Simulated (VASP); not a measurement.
Input of a VASP 6.6.1 run:

Contents of INCAR:

```
PREC = Accurate ; ENCUT = 500
EDIFF = 1E-7 ; ISMEAR = 0
SIGMA = 0.01 ; LREAL = F
LASPH = T ; NELM = 120
ALGO = Normal ; ISIF = 3
LWAVE = F ; LCHARG = F
IBRION = 2 ; NSW = 100
EDIFFG = -0.002 ; GGA_COMPAT = F
NELMIN = 4
```

The input KPOINTS:

```
Automatic mesh
0
Gamma
  6 6 6
```

The input POSCAR:

```
KI
1.0
    0.0000000000      3.5327750000      3.5327750000
    3.5327750000      0.0000000000      3.5327750000
    3.5327750000      3.5327750000      0.0000000000
K I
1 1
Direct
    0.0000000000      0.0000000000      0.0000000000
    0.5000000000      0.5000000000      0.5000000000
```

Potentials or basis: VASP PAW LDA potentials, release 64 (K_sv, I).

Command:

```console
$ cat potpaw_LDA.64/K_sv/POTCAR potpaw_LDA.64/I/POTCAR > POTCAR
$ mpirun -np 1 vasp_std > vasp.out
```

Task: Predict the relaxed volume.

Result: 39.75 Å³/atom.

Task: Predict the band gap on the k mesh.

Result: 3.87 eV.

The path:
| step | energy change (eV) | largest force (eV/Å) | pressure (GPa) | volume (Å³) |
| --- | --- | --- | --- | --- |
| 1 | 0.0000 | 0.0000 | -1.28 | 88.18 |
| 2 | -0.0281 | 0.0000 | -0.73 | 83.77 |
| 3 | -0.0382 | 0.0000 | -0.07 | 79.86 |
| 4 | -0.0383 | 0.0000 | 0.01 | 79.50 |

Caveat: spin-orbit coupling is left out, which moves the levels of the heavy elements. Zero-point motion and thermal expansion aren't in these numbers.

The LDA cell relaxation behind this (2 atoms in its input) took 67 s of wall time on one MPI rank of Intel Xeon 8481C. The host was shared with other jobs, which can slow a run.
